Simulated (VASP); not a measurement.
# EuCl3NH3 (Eu(Cl)3(NH3)) in VASP: single point with PBE

Aim: the single point of EuCl3NH3 (Eu(Cl)3(NH3)) with PBE.

All numbers are computed with VASP 6.6.1; they aren't measurements. Logs are shortened: lines on timing, memory, paths and dates and some standing lists are left out, and cuts for length are marked.

### Step 1. The cell of the first run

The cell holds a molecule in a box, 8 atoms: a = 12.180 Å, b = 12.180 Å, c = 12.180 Å, α = 90.00°, β = 90.00°, γ = 90.00°.

### Step 2. Single point, PBE, collinear spin, ferromagnetic start

INCAR reads:

```
PREC     = Accurate       # precision mode
ENCUT    = 520            # plane-wave cutoff, eV
EDIFF    = 1E-6           # SCF threshold, eV
ISMEAR   = 0              # smearing method
SIGMA    = 0.01           # smearing width, eV
LREAL    = F              # projectors in reciprocal space
LASPH    = T              # aspherical terms in the spheres
NELM     = 150            # most SCF steps
ALGO     = Normal         # electronic algorithm
ISIF     = 2              # what is computed and relaxed
LWAVE    = F              # write WAVECAR
LCHARG   = F              # write CHGCAR
ISPIN    = 2              # spin polarisation
MAGMOM   = 6 0 0 0 0 0 0 0 # initial moments
LORBIT   = 11             # projections on sites
LMAXMIX  = 6              # l up to which the mixer works
GGA      = PE             # functional
NBANDS   = 37             # bands
```

KPOINTS reads:

```
Automatic mesh
0
Gamma
  1 1 1
```

POSCAR reads:

```
EuH3NCl3
1.0
   12.1800000000      0.0000000000      0.0000000000
    0.0000000000     12.1800000000      0.0000000000
    0.0000000000      0.0000000000     12.1800000000
Eu Cl N H
1 3 1 3
Direct
    0.5383144500      0.4616059100      0.5383144500
    0.6304622300      0.6240344800      0.6304622300
    0.3758850600      0.3694581300      0.6304622300
    0.6304622300      0.3694581300      0.3758850600
    0.4197208500      0.5801995100      0.4197208500
    0.3694581300      0.6304622300      0.4646239700
    0.4646239700      0.6304622300      0.3694581300
    0.3694581300      0.5352963900      0.3694581300
```

Potentials or basis: VASP PAW PBE potentials, release 64 (Eu, Cl, N, H).

Started as:

```sh
$ cat potpaw_PBE.64/Eu/POTCAR potpaw_PBE.64/Cl/POTCAR potpaw_PBE.64/N/POTCAR potpaw_PBE.64/H/POTCAR > POTCAR
$ mpirun -np 1 vasp_gam > vasp.out
```

OUTCAR:

```text
PREC = Accurate
   ENCUT = 520
   EDIFF = 1E-6
   ISMEAR = 0
   LREAL = F
   LASPH = T
   NELM = 150
   ISIF = 2
   ISPIN = 2
   LORBIT = 11
   GGA = PE

 ion  position               nearest neighbor table
   1  0.538  0.462  0.538-   5 2.50   2 2.54   4 2.54   3 2.54
   2  0.630  0.624  0.630-   1 2.54
   3  0.376  0.369  0.630-   1 2.54
   4  0.630  0.369  0.376-   1 2.54
   5  0.420  0.580  0.420-   6 1.02   7 1.02   8 1.02   1 2.50
   6  0.369  0.630  0.465-   5 1.02
   7  0.465  0.630  0.369-   5 1.02
   8  0.369  0.535  0.369-   5 1.02

  LATTYP: Found a simple cubic cell.
 ALAT       =    12.1800000000

  Lattice vectors:

 A1 = (  12.1800000000,   0.0000000000,   0.0000000000)
 A2 = (   0.0000000000,  12.1800000000,   0.0000000000)
 A3 = (   0.0000000000,   0.0000000000,  12.1800000000)

Analysis of symmetry for initial positions (statically):
=====================================================================
 Subroutine PRICEL returns:
 Original cell was already a primitive cell.

 Routine SETGRP: Setting up the symmetry group for a
 simple cubic supercell.

 Subroutine GETGRP returns: Found  6 space group operations
 (whereof  2 operations were pure point group operations)
 out of a pool of 48 trial point group operations.

The static configuration has the point symmetry C_1h.
 The point group associated with its full space group is C_3v.

Analysis of symmetry for dynamics (positions and initial velocities):
=====================================================================
 Subroutine PRICEL returns:
 Original cell was already a primitive cell.

 Routine SETGRP: Setting up the symmetry group for a
 simple cubic supercell.

 Subroutine GETGRP returns: Found  6 space group operations
 (whereof  2 operations were pure point group operations)
 out of a pool of 48 trial point group operations.

The dynamic configuration has the point symmetry C_1h.
 The point group associated with its full space group is C_3v.

Analysis of structural, dynamic, and magnetic symmetry:
=====================================================================
 Subroutine PRICEL returns:
 Original cell was already a primitive cell.

 Routine SETGRP: Setting up the symmetry group for a
 simple cubic supercell.

 Subroutine GETGRP returns: Found  6 space group operations
 (whereof  2 operations were pure point group operations)
 out of a pool of 48 trial point group operations.

The overall configuration has the point symmetry C_1h.
 The point group associated with its full space group is C_3v.

 Subroutine INISYM returns: Found  6 space group operations
 (whereof  2 operations are pure point group operations),
 and found     1 'primitive' translations

----------------------------------------------------------------------------------------

                                     Primitive cell

  volume of cell :    1806.9322

  direct lattice vectors                    reciprocal lattice vectors
    12.180000000  0.000000000  0.000000000     0.082101806  0.000000000  0.000000000
     0.000000000 12.180000000  0.000000000     0.000000000  0.082101806  0.000000000
     0.000000000  0.000000000 12.180000000     0.000000000  0.000000000  0.082101806

  length of vectors
    12.180000000 12.180000000 12.180000000     0.082101806  0.082101806  0.082101806

  position of ions in fractional coordinates (direct lattice)
     0.538314450  0.461605910  0.538314450
     0.630462230  0.624034480  0.630462230
     0.375885060  0.369458130  0.630462230
     0.630462230  0.369458130  0.375885060
     0.419720850  0.580199510  0.419720850
     0.369458130  0.630462230  0.464623970
     0.464623970  0.630462230  0.369458130
     0.369458130  0.535296390  0.369458130

  ion indices of the primitive-cell ions
   primitive index   ion index
                 1           1
                 2           2
                 3           3
                 4           4
                 5           5
                 6           6
                 7           7
                 8           8

----------------------------------------------------------------------------------------

 KPOINTS: Automatic mesh

Automatic generation of k-mesh.
 Grid dimensions read from file:
 generate k-points for:    1    1    1

 Generating k-lattice:

  Cartesian coordinates                     Fractional coordinates (reciprocal lattice)
     0.082101806  0.000000000  0.000000000     1.000000000  0.000000000  0.000000000
     0.000000000  0.082101806  0.000000000     0.000000000  1.000000000  0.000000000
     0.000000000  0.000000000  0.082101806     0.000000000  0.000000000  1.000000000

  Length of vectors
     0.082101806  0.082101806  0.082101806

  Shift w.r.t. Gamma in fractional coordinates (k-lattice)
     0.000000000  0.000000000  0.000000000

 Subroutine IBZKPT returns following result:
 ===========================================

 Found      1 irreducible k-points:

 Following reciprocal coordinates:
            Coordinates               Weight
  0.000000  0.000000  0.000000      1.000000
   k-points           NKPTS =      1   k-points in BZ     NKDIM =      1   number of bands    NBANDS=     37
   number of dos      NEDOS =    301   number of ions     NIONS =      8
   total plane-waves  NPLWV = 884736
   dimension x,y,z NGX =    96 NGY =   96 NGZ =   96
   dimension x,y,z NGXF=   192 NGYF=  192 NGZF=  192
   ions per type =               1   3   1   3
   NGX,Y,Z   is equivalent  to a cutoff of  13.10, 13.10, 13.10 a.u.
   NGXF,Y,Z  is equivalent  to a cutoff of  26.21, 26.21, 26.21 a.u.
 SYSTEM =  unknown system
   PREC   = accura    normal or accurate (medium, high low for compatibility)
   ISTART =      0    job   : 0-new  1-cont  2-samecut
   ICHARG =      2    charge: 1-file 2-atom 10-const
   ISPIN  =      2    spin polarized calculation?
   LNONCOLLINEAR =      F non collinear calculations
   LSORBIT =      F    spin-orbit coupling
   LASPH  =      T    aspherical Exc in radial PAW
   ENCUT  =  520.0 eV  38.22 Ry    6.18 a.u.  22.65 22.65 22.65*2*pi/ulx,y,z
   NELM   =    150;   NELMIN=  2; NELMDL= -5     # of ELM steps
   EDIFF  = 0.1E-05   stopping-criterion for ELM
   LREAL  =      F    real-space projection
   EDIFFG = 0.1E-04   stopping-criterion for IOM
   NSW    =      0    number of steps for IOM
   IBRION =     -1    ionic relax: 0-MD 1-quasi-New 2-CG
   NFREE  =      0    steps in history (QN), initial steepest desc. (CG)
   ISIF   =      2    stress and relaxation
   ISYM   =      2    0-nonsym 1-usesym 2-fastsym
   POTIM  = 0.5000    time-step for ionic-motion
   TEBEG  =    0.0;   TEEND  =   0.0 temperature during run
   PSTRESS=    0.0 pullay stress
   NELECT =      46.0000    total number of electrons
   NUPDOWN=      -1.0000    fix difference up-down
   EMIN   =  10.00;   EMAX   =-10.00  energy-range for DOS
   EFERMI =   0.00;   METHOD = LEGACY
   ISMEAR =     0;   SIGMA  =   0.01  broadening in eV -4-tet -1-fermi 0-gaus
   EFERMI_NEDOS =   21; number of points for ismear=-14 and -15
   IALGO  =     38    algorithm
   IMIX   =      4    mixing-type and parameters
     AMIX     =   0.40;   BMIX     =  1.00
     AMIX_MAG =   1.60;   BMIX_MAG =  1.00
  volume/ion in A,a.u.               =     225.87      1524.22
  Fermi-wavevector in a.u.,A,eV,Ry     =   0.481593  0.910079  3.155624  0.231932
  Thomas-Fermi vector in A             =   1.479769
   LORBIT       =     11    0 simple, 1 ext, 2 COOP (PROOUT), +10 PAW based schemes
   GGA     = PE    functional components
   LHFCALC =     F    Hartree Fock is set to
   AEXX    =    0.0000 exact exchange contribution
   IVDW    =     0    specifies the selected vdW correction
   LEPSILON=     F    determine dielectric tensor
   LRPA    =     F    only Hartree local field effects (RPA)
 spin polarized calculation
 Gauss-broadening in eV      SIGMA  =   0.01
  energy-cutoff  :      520.00
  volume of cell :     1806.93
 maximum number of plane-waves:     24251
 NGX is ok and might be reduce to    90
   NGX = 45   NGY = 45   NGZ = 45

 number of electron      46.0000004 magnetization       5.9999997

 Free energy of the ion-electron system (eV)
  ---------------------------------------------------
  ext. energy  EPLUGINS =         0.00000000
  ---------------------------------------------------
  free energy    TOTEN  =       -43.37044388 eV

  energy without entropy =      -43.36540175  energy(sigma->0) =      -43.36792282

 E-fermi :  -6.1422     XC(G=0):  -1.2457

 val. band max:       -6.1455713330   @ k =   0.0000   0.0000   0.0000
 cond. band min:      -6.1388663851   @ k =   0.0000   0.0000   0.0000
 fundamental gap:      0.0067049480
 Fermi energy:        -6.1422188590

 spin component 1

 k-point     1 :       0.0000    0.0000    0.0000
  band No.  band energies     occupation
      1     -46.6221      1.00000
      2     -25.3179      1.00000
      3     -25.3179      1.00000
      4     -25.2115      1.00000
      5     -22.9227      1.00000
      6     -18.8003      1.00000
[... 27 lines left out ...]
     34       0.2376      0.00000
     35       0.4912      0.00000
 Fermi energy:        -6.1422188590

 spin component 2

 k-point     1 :       0.0000    0.0000    0.0000
  band No.  band energies     occupation
      1     -43.7823      1.00000
      2     -23.5613      1.00000
      3     -23.4422      1.00000
      4     -23.4422      1.00000
      5     -22.5413      1.00000
      6     -18.8921      1.00000
[... 27 lines left out ...]
     34       0.3743      0.00000
     35       0.6108      0.00000
 [bands above 35 left out]

------------------------ aborting loop because EDIFF is reached ----------------------------------------

  FORCE on cell =-STRESS in cart. coord.  units (eV):
  Direction    XX          YY          ZZ          XY          YZ          ZX
  --------------------------------------------------------------------------------------
  -------------------------------------------------------------------------------------
  Total        0.4170727      0.4170727      0.4170727      0.1104875      0.1104875     -0.1104875
  in kB        0.3698115      0.3698115      0.3698115      0.0979674      0.0979674     -0.0979674
  external PRESSURE =       0.3698115 kB  Pullay stress =       0.0000000 kB

 VOLUME and BASIS-vectors are now :
 -----------------------------------------------------------------------------
  energy-cutoff  :      520.00
  volume of cell :     1806.93
      direct lattice vectors                 reciprocal lattice vectors
    12.180000000  0.000000000  0.000000000     0.082101806  0.000000000  0.000000000
     0.000000000 12.180000000  0.000000000     0.000000000  0.082101806  0.000000000
     0.000000000  0.000000000 12.180000000     0.000000000  0.000000000  0.082101806

 POSITION                                       TOTAL-FORCE (eV/Angst)
 -----------------------------------------------------------------------------------
      6.55667      5.62236      6.55667         0.063956     -0.063956      0.063956
      7.67903      7.60074      7.67903         0.076996      0.135631      0.076996
      4.57828      4.50000      7.67903        -0.135631     -0.076996      0.076996
      7.67903      4.50000      4.57828         0.076996     -0.076996     -0.135631
      5.11220      7.06683      5.11220        -0.139979      0.139979     -0.139979
      4.50000      7.67903      5.65912         0.019422     -0.019422      0.018818
      5.65912      7.67903      4.50000         0.018818     -0.019422      0.019422
      4.50000      6.51991      4.50000         0.019422     -0.018818      0.019422
 -----------------------------------------------------------------------------------
    total drift:                                0.002789      0.005852      0.002789

  FREE ENERGIE OF THE ION-ELECTRON SYSTEM (eV)
  ---------------------------------------------------
  free  energy   TOTEN  =       -43.3704438849 eV

  energy  without entropy=      -43.3654017513  energy(sigma->0) =      -43.36792282

 total charge

# of ion       s       p       d       f       tot
--------------------------------------------------
    1        2.048   5.738   0.512   6.285  14.584
    2        1.601   3.524   0.000   0.000   5.125
    3        1.601   3.524   0.000   0.000   5.125
    4        1.601   3.524   0.000   0.000   5.125
    5        1.226   2.752   0.000   0.000   3.978
    6        0.631   0.081   0.000   0.000   0.712
    7        0.631   0.081   0.000   0.000   0.712
    8        0.631   0.081   0.000   0.000   0.712
--------------------------------------------------
tot          9.971  19.304   0.512   6.285  36.072

 magnetization (x)

# of ion       s       p       d       f       tot
--------------------------------------------------
    1       -0.008  -0.104   0.075   6.167   6.129
    2       -0.002  -0.087   0.000   0.000  -0.089
    3       -0.002  -0.087   0.000   0.000  -0.089
    4       -0.002  -0.087   0.000   0.000  -0.089
    5       -0.002  -0.009   0.000   0.000  -0.011
    6        0.000  -0.000   0.000   0.000   0.000
    7        0.000  -0.000   0.000   0.000   0.000
    8        0.000  -0.000   0.000   0.000   0.000
--------------------------------------------------
tot         -0.016  -0.373   0.075   6.167   5.852
```

Run time: 12 min. Hardware: 1 thread of Intel Xeon 6975P-C (Granite Rapids), shared host; peak memory 2.2 GiB.

What came out:

```yaml
Free_energy: -43.3704 eV
Largest_force: 0.242 eV/Å
Gap_between_the_frontier_levels: 0.01 eV
Net_moment: 6.00 μB per cell
Site_moments: Eu +6.13; Cl -0.09; N -0.01; H +0.00 μB
Valence_electrons_inside_the_program's_atomic_spheres: Eu 14.58; Cl 5.12; N 3.98; H 0.71
```

Forces in eV/Å, atoms in the order of the input:
```
Eu   0.064 -0.064  0.064
Cl   0.077  0.136  0.077
Cl  -0.136 -0.077  0.077
Cl   0.077 -0.077 -0.136
N   -0.140  0.140 -0.140
H    0.019 -0.019  0.019
H    0.019 -0.019  0.019
H    0.019 -0.019  0.019
```

Caveat: spin-orbit coupling is left out, which moves the levels of the heavy elements; without U or exact exchange the f levels are misplaced, which can close gaps and shift moments and volumes.
